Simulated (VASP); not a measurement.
Write the native input for VASP 6.6.1 that does the following.

- Task: single point
- Functional: PBEsol
- Dispersion: D4
- Potentials or basis: VASP PAW PBE potentials, release 64 (S, Mo_sv, Se)
- Cutoff: 400 eV
- k mesh: 12 × 12 × 1
- Occupations: gaussian, width 0.04 eV
- Spin: no spin polarisation
- Dipole correction: yes
- Further INCAR settings: ALGO = Normal; EDIFF = 1e-06; NBANDS = 20; NELMDL = -8

The structure of MoSeS (v_hb.b) lies in POSCAR:

```
MoSeS
1.0
    3.1854251896      0.0000000000      0.0000000000
   -1.5927125948      2.7586591361      0.0000000000
    0.0000000000      0.0000000000     24.5400000000
S Mo Se
1 1 1
Direct
    0.3333333333      0.6666666667      0.5563691670
    0.6666666667      0.3333333333      0.6186124474
    0.3333333333      0.6666666667      0.6879017845
```

These files were run (other wordings do the same):

INCAR

```
SYSTEM = MoSeS
  ALGO = Normal
  DIPOL = 0.5 0.5 0.621
  EDIFF = 1E-6
  ENCUT = 400
  GGA = PS
  GGA_COMPAT = .FALSE.
  IDIPOL = 3
  ISIF = 2
  ISMEAR = 0
  IVDW = 13
  LASPH = .TRUE.
  LCHARG = .FALSE.
  LDIPOL = .TRUE.
  LREAL = .FALSE.
  LWAVE = .FALSE.
  NBANDS = 20
  NELM = 120
  NELMDL = -8
  PREC = Accurate
  SIGMA = 0.04
```

KPOINTS

```
k-points
0
G
  12 12 1
  0 0 0
```

Potentials or basis: VASP PAW PBE potentials, release 64 (S, Mo_sv, Se).

Launch:

```sh
$ cat potpaw_PBE.64/S/POTCAR potpaw_PBE.64/Mo_sv/POTCAR potpaw_PBE.64/Se/POTCAR > POTCAR
$ mpirun -np 1 vasp_std > vasp.out
```

It gave:

The largest force is 0.063 eV/Å, the band gap on the k mesh is 1.74 eV, indirect (least direct gap 1.76 eV) and the dispersion energy per atom is -0.181 eV.

Caveat: the PAW data sets were made with another functional, which shifts forces and pressure a little.

Run time: 2.2 min on 1 thread of Intel Xeon 8259CL, with other jobs on the host, peak memory 0.3 GiB.
